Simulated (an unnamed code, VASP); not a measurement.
## Si4BW: VASP beside the unnamed code

File INCAR:

```
SYSTEM = Si4BW
ALGO = Normal
EDIFF = 1E-7
EDIFFG = -0.04
ENCUT = 600
GGA = PE
IBRION = 2
ISIF = 3
ISMEAR = 0
LASPH = .TRUE.
LCHARG = .FALSE.
LREAL = .FALSE.
LWAVE = .FALSE.
NELM = 100
NSW = 90
PREC = Accurate
SIGMA = 0.1
```

KPOINTS

```
k-points
0
G
  4 4 4
  0 0 0
```

The input POSCAR:

```
Si4BW
1.0
    4.2380853600      0.0000000000      0.0000000000
    0.0000000000      4.2380853600      0.0000000000
    0.0000000000      0.0000000000      5.9762652200
Si B W
4 1 1
Direct
    0.5000000000      0.0000000000      0.7490356600
    0.0000000000      0.5000000000      0.2509643400
    0.5000000000      0.0000000000      0.2509643400
    0.0000000000      0.5000000000      0.7490356600
    0.5000000000      0.5000000000      0.5000000000
    0.0000000000      0.0000000000      0.0000000000
```

Input for the unnamed code:

```yaml
crystal:
  lattice:
    - [4.23808536, 0.0, 0.0]
    - [0.0, 4.23808536, 0.0]
    - [0.0, 0.0, 5.97626522]
  atoms:
    - { symbol: Si, position: [0.5, 0.0, 0.74903566] }
    - { symbol: Si, position: [0.0, 0.5, 0.25096434] }
    - { symbol: Si, position: [0.5, 0.0, 0.25096434] }
    - { symbol: Si, position: [0.0, 0.5, 0.74903566] }
    - { symbol: B, position: [0.5, 0.5, 0.5] }
    - { symbol: W, position: [0.0, 0.0, 0.0] }
basis:
  ecutwfc: 420
kpoints:
  mp_grid: { grid: [4, 4, 4] }
hamiltonian:
  xc: pbe
scf:
  occupations: { method: gaussian, width: 0.1 }
  lower_state_search: "off"
output:
  forces: true
  stress: true
  eigenvalues: true
relax:
  adjacent_minimum: "off"
  f_tol: 0.04
  max_steps: 70
  cell: { stress_tol: 0.4 }
```

Change from the starting cell: species swapped into the Mg4SiGe type (P4/mmm, No. 123).

Alike in both runs: task relaxation of cell and atoms; functional PBE; k mesh 4 × 4 × 4; occupations gaussian, width 0.1 eV; no spin polarisation.

|  | VASP | unnamed code |
| --- | --- | --- |
| version | VASP 6.6.1 | unnamed code |
| potentials or method | VASP PAW PBE potentials, release 64 (Si, B, W_sv), cutoff 600 eV | scalar-relativistic, plane waves, PAW |
| valence electrons in the cell | 33 | 33 |

```tsv
	VASP	unnamed code	unnamed code less VASP
gap on the k mesh at the Fermi level, each at its own relaxed structure (eV)	none	none	-
relaxed volume (Å³/atom)	13.88	13.89	+0.009
relaxed length of the cell vector where the two differ most in proportion (Å)	5.970	5.982	+0.0119
```

A gap of «none» marks a metal or a gap that the smearing closes.

The k mesh is coarse, so the values compare programs but aren't converged. Spin-orbit coupling is off throughout. Noted on VASP's run: the volume moved by over 15 %.

Cost of the runs:

- unnamed code: 48 s of wall time on 1 thread of an AMD EPYC (Zen 3), started by `dft run input.yaml --threads 1 --pin off --max-ram 2560MiB --backend cpu --events-out ev --progress --plain --runs-dir out`.

Each run was timed once on a host shared with other jobs, which can slow it. The unnamed code's time covers its whole relaxation, of 9 steps. The unnamed code was a development build. These times show the scale of the cost.
